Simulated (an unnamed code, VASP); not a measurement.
**Two plane-wave programs on CuO**

INCAR

```
SYSTEM = CuO
PREC = Accurate
ENCUT = 600
EDIFF = 1E-6
ISMEAR = 0
SIGMA = 0.1
LREAL = .False.
LASPH = .True.
NELM = 100
ALGO = Normal
ISIF = 3
LWAVE = .False.
LCHARG = .False.
GGA = PE
IBRION = 2
NSW = 100
EDIFFG = -0.005
KPAR = 4
```

KPOINTS

```
regular mesh
0
Gamma
  14 14 8
  0 0 0
```

File POSCAR:

```
CuO
1.0
    2.0814198478     -2.0824189921      0.1629648055
    2.0814198478      2.0824189921      0.1629648055
   -0.4035310781      0.0000000000      5.1352739965
Cu O
2 2
Direct
    0.0000000000      0.5000000000      0.0000000000
    0.5000000000      0.0000000000      0.5000000000
    0.5000828519      0.4999171481      0.2500000000
    0.4999171481      0.5000828519      0.7500000000
```

Input for the unnamed code:

```yaml
crystal:
  lattice:
    - [2.0814198443, -2.082418997, 0.1629647992]
    - [2.0814198443, 2.082418997, 0.1629647992]
    - [-0.4035310904, 0.0, 5.1352739957]
  atoms:
    - { symbol: Cu, position: [0.0, 0.5, 0.0] }
    - { symbol: Cu, position: [0.5, 0.0, 0.5] }
    - { symbol: O, position: [0.5000828534, 0.4999171466, 0.25] }
    - { symbol: O, position: [0.4999171466, 0.5000828534, 0.75] }
basis:
  ecutwfc: 420
kpoints:
  mp_grid: { grid: [14, 14, 8] }
hamiltonian:
  xc: pbe
scf:
  occupations: { method: gaussian, width: 0.1 }
output:
  forces: true
  stress: true
  eigenvalues: true
relax:
  adjacent_minimum: "off"
  f_tol: 0.005
  max_steps: 80
  cell: { stress_tol: 0.05 }
```

Alike in both runs: task relaxation of cell and atoms; functional PBE; k mesh 14 × 14 × 8; occupations gaussian, width 0.1 eV; no spin polarisation.

|  | VASP | unnamed code |
| --- | --- | --- |
| version | VASP 6.6.1 | unnamed code |
| potentials or method | VASP PAW PBE potentials, release 64 (Cu, O) | scalar-relativistic, plane waves, PAW |
| plane-wave cutoff (eV) | 600 | 420 |
| valence electrons in the cell | 34 | 50 |

```tsv
	VASP	unnamed code	unnamed code less VASP
gap on the k mesh at the Fermi level, each at its own relaxed structure (eV)	none	none	-
relaxed volume (Å³/atom)	11.24	11.20	-0.042
relaxed length of the cell vector where the two differ most in proportion (Å)	5.160	5.151	-0.0093
```

A gap of «none» marks a metal or a gap that the smearing closes. VASP's potentials hold 34 valence electrons a cell and the unnamed code's 50, so a difference there can come from the potentials and not from the codes.

How long it took:

|  | unnamed code | VASP |
| --- | --- | --- |
| wall time | 105 s | not given |
| run on | 1 thread | 4 cores (one MPI rank each) |
| processor | Arm Neoverse N1 | Intel Xeon 6975P-C (Granite Rapids) |
| launch command | `dft run input.yaml --threads 1 --pin off --max-ram 2560MiB --backend cpu --events-out ev --progress --plain --runs-dir out` | `mpirun -np 4 vasp_std > vasp.out` |

Each run was timed once on a shared host, so it is rough. The unnamed code's time covers its whole relaxation, of 2 steps. The unnamed code was a development build. These times show the scale of the cost.
